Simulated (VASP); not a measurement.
# SnPtSe2S2 (an interface model) in VASP: single point with PBE+D3(BJ)

Aim: the single point of SnPtSe2S2 (an interface model) with PBE+D3(BJ).

Program: VASP 6.6.1. These are calculated values, not measurements. Logs are shortened: lines on timing, memory, paths and dates and some standing lists are left out, and cuts for length are marked.

## (1) The cell of the first run

The cell holds layers of an interface, 6 atoms: a = 3.686 Å, b = 3.686 Å, c = 23.780 Å, α = 90.00°, β = 90.00°, γ = 120.00°.

## (2) Single point, PBE+D3(BJ)

INCAR

```
PREC = Accurate
ENCUT = 400
EDIFF = 1E-6
ISMEAR = 0
SIGMA = 0.04
LREAL = F
LASPH = T
NELM = 120
ALGO = Normal
ISIF = 2
LWAVE = F
LCHARG = F
LDIPOL = T
IDIPOL = 3
DIPOL = 0.5 0.5 0.504
GGA = PE
IVDW = 12
NBANDS = 33
GGA_COMPAT = F
NELMDL = -8
```

KPOINTS

```
regular mesh
0
Gamma
  12 12 1
```

POSCAR

```
SnPtSe2S2
1.0
    3.6856641042      0.0000000000      0.0000000000
   -1.8428320521      3.1918787440      0.0000000000
    0.0000000000      0.0000000000     23.7800000000
S Sn Se Pt
2 1 2 1
Direct
    0.3333333333      0.6666666667      0.3232194584
    0.6666666667      0.3333333333      0.4473434201
    0.0000000000      0.0000000000      0.3852235264
    0.0000000000      0.0000000000      0.5660119707
    0.6666666667      0.3333333333      0.6780601371
    0.3333333333      0.6666666667      0.6215880810
```

Potentials or basis: VASP PAW PBE potentials, release 64 (S, Sn_d, Se, Pt).

Started as:

```console
> cat potpaw_PBE.64/S/POTCAR potpaw_PBE.64/Sn_d/POTCAR potpaw_PBE.64/Se/POTCAR potpaw_PBE.64/Pt/POTCAR > POTCAR
> mpirun -np 1 vasp_std > vasp.out
```

OUTCAR:

```text
PREC = Accurate
   ENCUT = 400
   EDIFF = 1E-6
   ISMEAR = 0
   LREAL = F
   LASPH = T
   NELM = 120
   ISIF = 2
   GGA = PE
   IVDW = 12
   NELMDL = -8
 IVDW          = 12

 ion  position               nearest neighbor table
   1  0.333  0.667  0.323-   3 2.59   3 2.59   3 2.59
   2  0.667  0.333  0.447-   3 2.59   3 2.59   3 2.59
   3  0.000  0.000  0.385-   1 2.59   1 2.59   1 2.59   2 2.59   2 2.59   2 2.59
   4  0.000  0.000  0.566-   6 2.50   6 2.50   6 2.50
   5  0.667  0.333  0.678-   6 2.52   6 2.52   6 2.52
   6  0.333  0.667  0.622-   4 2.50   4 2.50   4 2.50   5 2.52   5 2.52   5 2.52

  LATTYP: Found a hexagonal cell.
 ALAT       =     3.6856641042
 C/A-ratio  =     6.4520258297

  Lattice vectors:

 A1 = (   3.6856641042,   0.0000000000,   0.0000000000)
 A2 = (  -1.8428320521,   3.1918787440,   0.0000000000)
 A3 = (   0.0000000000,   0.0000000000,  23.7800000000)

Analysis of symmetry for initial positions (statically):
=====================================================================
 Subroutine PRICEL returns:
 Original cell was already a primitive cell.

 Routine SETGRP: Setting up the symmetry group for a
 hexagonal supercell.

 Subroutine GETGRP returns: Found  6 space group operations
 (whereof  6 operations were pure point group operations)
 out of a pool of 24 trial point group operations.

The static configuration has the point symmetry C_3v.

Analysis of symmetry for dynamics (positions and initial velocities):
=====================================================================
 Subroutine PRICEL returns:
 Original cell was already a primitive cell.

 Routine SETGRP: Setting up the symmetry group for a
 hexagonal supercell.

 Subroutine GETGRP returns: Found  6 space group operations
 (whereof  6 operations were pure point group operations)
 out of a pool of 24 trial point group operations.

The dynamic configuration has the point symmetry C_3v.

 Subroutine INISYM returns: Found  6 space group operations
 (whereof  6 operations are pure point group operations),
 and found     1 'primitive' translations

----------------------------------------------------------------------------------------

                                     Primitive cell

  volume of cell :     279.7525

  direct lattice vectors                    reciprocal lattice vectors
     3.685664104  0.000000000  0.000000000     0.271321524  0.156647555  0.000000000
    -1.842832052  3.191878744  0.000000000     0.000000000  0.313295109  0.000000000
     0.000000000  0.000000000 23.780000000     0.000000000  0.000000000  0.042052145

  length of vectors
     3.685664104  3.685664104 23.780000000     0.313295109  0.313295109  0.042052145

  position of ions in fractional coordinates (direct lattice)
     0.333333333  0.666666667  0.323219458
     0.666666667  0.333333333  0.447343420
     0.000000000  0.000000000  0.385223526
     0.000000000  0.000000000  0.566011971
     0.666666667  0.333333333  0.678060137
     0.333333333  0.666666667  0.621588081

  ion indices of the primitive-cell ions
   primitive index   ion index
                 1           1
                 2           2
                 3           3
                 4           4
                 5           5
                 6           6

----------------------------------------------------------------------------------------

 KPOINTS: regular mesh

Automatic generation of k-mesh.
 Grid dimensions read from file:
 generate k-points for:   12   12    1

 Generating k-lattice:

  Cartesian coordinates                     Fractional coordinates (reciprocal lattice)
     0.022610127  0.013053963  0.000000000     0.083333333  0.000000000  0.000000000
     0.000000000  0.026107926  0.000000000     0.000000000  0.083333333  0.000000000
     0.000000000  0.000000000  0.042052145     0.000000000  0.000000000  1.000000000

  Length of vectors
     0.026107926  0.026107926  0.042052145

  Shift w.r.t. Gamma in fractional coordinates (k-lattice)
     0.000000000  0.000000000  0.000000000

 Subroutine IBZKPT returns following result:
 ===========================================

 Found     19 irreducible k-points:

 Following reciprocal coordinates:
            Coordinates               Weight
  0.000000  0.000000  0.000000      1.000000
  0.083333  0.000000  0.000000      6.000000
  0.166667  0.000000  0.000000      6.000000
  0.250000  0.000000  0.000000      6.000000
  0.333333  0.000000  0.000000      6.000000
  0.416667  0.000000  0.000000      6.000000
[... 11 lines left out ...]
  0.333333  0.250000  0.000000     12.000000
  0.333333  0.333333  0.000000      2.000000
   k-points           NKPTS =     19   k-points in BZ     NKDIM =     19   number of bands    NBANDS=     33
   number of dos      NEDOS =    301   number of ions     NIONS =      6
   total plane-waves  NPLWV =  92160
   dimension x,y,z NGX =    24 NGY =   24 NGZ =  160
   dimension x,y,z NGXF=    48 NGYF=   48 NGZF=  320
   ions per type =               2   1   2   1
   NGX,Y,Z   is equivalent  to a cutoff of  10.83, 10.83, 11.19 a.u.
   NGXF,Y,Z  is equivalent  to a cutoff of  21.65, 21.65, 22.37 a.u.
 SYSTEM =  unknown system
   PREC   = accura    normal or accurate (medium, high low for compatibility)
   ISTART =      0    job   : 0-new  1-cont  2-samecut
   ICHARG =      2    charge: 1-file 2-atom 10-const
   ISPIN  =      1    spin polarized calculation?
   LNONCOLLINEAR =      F non collinear calculations
   LSORBIT =      F    spin-orbit coupling
   LASPH  =      T    aspherical Exc in radial PAW
   ENCUT  =  400.0 eV  29.40 Ry    5.42 a.u.   6.01  6.01 38.78*2*pi/ulx,y,z
   NELM   =    120;   NELMIN=  2; NELMDL= -8     # of ELM steps
   EDIFF  = 0.1E-05   stopping-criterion for ELM
   LREAL  =      F    real-space projection
   EDIFFG = 0.1E-04   stopping-criterion for IOM
   NSW    =      0    number of steps for IOM
   IBRION =     -1    ionic relax: 0-MD 1-quasi-New 2-CG
   NFREE  =      0    steps in history (QN), initial steepest desc. (CG)
   ISIF   =      2    stress and relaxation
   ISYM   =      2    0-nonsym 1-usesym 2-fastsym
   POTIM  = 0.5000    time-step for ionic-motion
   TEBEG  =    0.0;   TEEND  =   0.0 temperature during run
   PSTRESS=    0.0 pullay stress
   NELECT =      48.0000    total number of electrons
   NUPDOWN=      -1.0000    fix difference up-down
   EMIN   =  10.00;   EMAX   =-10.00  energy-range for DOS
   EFERMI =   0.00;   METHOD = LEGACY
   ISMEAR =     0;   SIGMA  =   0.04  broadening in eV -4-tet -1-fermi 0-gaus
   EFERMI_NEDOS =   21; number of points for ismear=-14 and -15
   IALGO  =     38    algorithm
   IMIX   =      4    mixing-type and parameters
     AMIX     =   0.40;   BMIX     =  1.00
     AMIX_MAG =   1.60;   BMIX_MAG =  1.00
  volume/ion in A,a.u.               =      46.63       314.64
  Fermi-wavevector in a.u.,A,eV,Ry     =   0.909698  1.719080 11.259508  0.827550
  Thomas-Fermi vector in A             =   2.033773
   LORBIT       =      0    0 simple, 1 ext, 2 COOP (PROOUT), +10 PAW based schemes
   GGA     = PE    functional components
   LHFCALC =     F    Hartree Fock is set to
   AEXX    =    0.0000 exact exchange contribution
   IVDW    =    12    specifies the selected vdW correction
   LEPSILON=     F    determine dielectric tensor
   LRPA    =     F    only Hartree local field effects (RPA)
 non-spin polarized calculation
 Gauss-broadening in eV      SIGMA  =   0.04
  energy-cutoff  :      400.00
  volume of cell :      279.75
 maximum number of plane-waves:      5142
   NGX = 13   NGY = 13   NGZ = 77

 dipolmoment           0.000000      0.000000     -0.024444 electrons x Angstroem

 number of electron      48.0000019 magnetization

 dipolmoment           0.000000      0.000000      0.006499 electrons x Angstroem

 Free energy of the ion-electron system (eV)
  ---------------------------------------------------
  ext. energy  EPLUGINS =         0.00000000
  ---------------------------------------------------
  free energy    TOTEN  =       -27.41379553 eV

  energy without entropy =      -27.41379546  energy(sigma->0) =      -27.41379549

 E-fermi :  -0.2625     XC(G=0):  -5.1934

 val. band max:       -0.3900101652   @ k =   0.0833   0.0833   0.0000
 cond. band min:      -0.1392486033   @ k =   0.5000   0.0000   0.0000
 fundamental gap:      0.2507615619
 Fermi energy:        -0.2624792486

 k-point     1 :       0.0000    0.0000    0.0000
  band No.  band energies     occupation
      1     -22.4260      2.00000
      2     -22.4260      2.00000
      3     -22.3896      2.00000
      4     -22.3646      2.00000
      5     -22.3646      2.00000
      6     -15.0517      2.00000
[... 25 lines left out ...]
     32       4.7359      0.00000
     33       5.0653      0.00000

 k-point     2 :       0.0833    0.0000    0.0000
  band No.  band energies     occupation
      1     -22.4299      2.00000
      2     -22.4223      2.00000
      3     -22.3868      2.00000
      4     -22.3671      2.00000
      5     -22.3643      2.00000
      6     -14.9769      2.00000
[... 25 lines left out ...]
     32       4.8596      0.00000
     33       5.5185      0.00000
[... 574 lines left out ...]
     32       6.2721      0.00000
     33       7.2473      0.00000

 k-point    19 :       0.3333    0.3333    0.0000
  band No.  band energies     occupation
      1     -22.4473      2.00000
      2     -22.4471      2.00000
      3     -22.3627      2.00000
      4     -22.3627      2.00000
      5     -22.3433      2.00000
      6     -12.9299      2.00000
[... 25 lines left out ...]
     32       6.9010      0.00000
     33       7.4759      0.00000

------------------------ aborting loop because EDIFF is reached ----------------------------------------

 vacuum level on the upper side and lower side of the slab       (xc-potential included)        -0.251        -0.331

 Edisp (eV)   -1.93867

 E8    (eV) :    -0.8425

  FORCE on cell =-STRESS in cart. coord.  units (eV):
  Direction    XX          YY          ZZ          XY          YZ          ZX
  --------------------------------------------------------------------------------------
  -------------------------------------------------------------------------------------
  Total       0.30181     0.30181    -0.09193     0.00000    -0.00000     0.00000
  in kB       1.72853     1.72853    -0.52652     0.00000    -0.00000     0.00000
  external pressure =        0.98 kB  Pullay stress =        0.00 kB

 VOLUME and BASIS-vectors are now :
 -----------------------------------------------------------------------------
  energy-cutoff  :      400.00
  volume of cell :      279.75
      direct lattice vectors                 reciprocal lattice vectors
     3.685664104  0.000000000  0.000000000     0.271321524  0.156647555  0.000000000
    -1.842832052  3.191878744  0.000000000     0.000000000  0.313295109  0.000000000
     0.000000000  0.000000000 23.780000000     0.000000000  0.000000000  0.042052145

 POSITION                                       TOTAL-FORCE (eV/Angst)
 -----------------------------------------------------------------------------------
     -0.00000      2.12792      7.68616        -0.000000     -0.000000      0.007052
      1.84283      1.06396     10.63783        -0.000000     -0.000000     -0.009145
      0.00000      0.00000      9.16062        -0.000000      0.000000      0.002836
      0.00000      0.00000     13.45976         0.000000     -0.000000     -0.004195
      1.84283      1.06396     16.12427         0.000000     -0.000000     -0.003271
     -0.00000      2.12792     14.78136         0.000000     -0.000000      0.006723
 -----------------------------------------------------------------------------------
    total drift:                                0.000000      0.000000      0.001280

  FREE ENERGIE OF THE ION-ELECTRON SYSTEM (eV)
  ---------------------------------------------------
  free  energy   TOTEN  =       -29.3524690977 eV

  energy  without entropy=      -29.3524690255  energy(sigma->0) =      -29.35246906

 vacuum level on the upper side and lower side of the slab         4.947         4.860
```

Run time: 3.9 min. Hardware: 1 thread of Intel Xeon (Emerald Rapids), shared host; peak memory 0.37 GiB.

Results:

```yaml
Free_energy: -29.3525 eV
Largest_force: 0.009 eV/Å
Band_gap_on_the_k_mesh: 0.25 eV (least direct gap 1.32 eV)
Dispersion_energy_per_atom: -0.323 eV
```

Forces in eV/Å, atoms in the order of the input:
```
S    0.000  0.000  0.007
S    0.000  0.000 -0.009
Sn   0.000  0.000  0.003
Se   0.000  0.000 -0.004
Se   0.000  0.000 -0.003
Pt   0.000  0.000  0.007
```

Levels at points of the mesh, in eV from the valence-band top:
```
           k point  band 22  band 23  band 24  band 25  band 26  band 27
(0.00, 0.00, 0.00)    -0.54    -0.05    -0.05     1.33     2.51     2.91
(0.50, 0.00, 0.00)    -1.89    -1.54    -1.27     0.25     2.35     2.62
```

Caveat: spin-orbit coupling is left out, which moves the levels of the heavy elements.
